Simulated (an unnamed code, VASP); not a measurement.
# One calculation of CO, two programs

```
CELL_PARAMETERS angstrom
15.00000 0.00000 0.00000
0.00000 15.50000 0.00000
0.00000 0.00000 16.00000
ATOMIC_POSITIONS crystal
C 0.50183 0.49903 0.46458
O 0.49817 0.50097 0.53542
```

Alike in both runs: functional PBE; dispersion D3(BJ); k mesh 1 × 1 × 1; occupations gaussian, width 0.005 eV; no spin polarisation.

The unnamed code relaxed the structure, and its values are those at the end. VASP's run is a single point on that final structure, the one shown.

|  | VASP | unnamed code |
| --- | --- | --- |
| version | VASP 6.6.1 | unnamed code |
| potentials or method | VASP PAW PBE potentials, release 64 (C_h, O_h) | scalar-relativistic, plane waves, PAW |
| plane-wave cutoff (eV) | 1000 | 420 |
| valence electrons in the cell | 10 | 10 |

|  | VASP | unnamed code | unnamed code less VASP |
| --- | --- | --- | --- |
| gap on the k mesh at the Fermi level (eV) | 6.98 | 6.97 | -0.011 |
| rms of the force components (eV/Å) | 0.025 | 0.003 | -0.0219 |
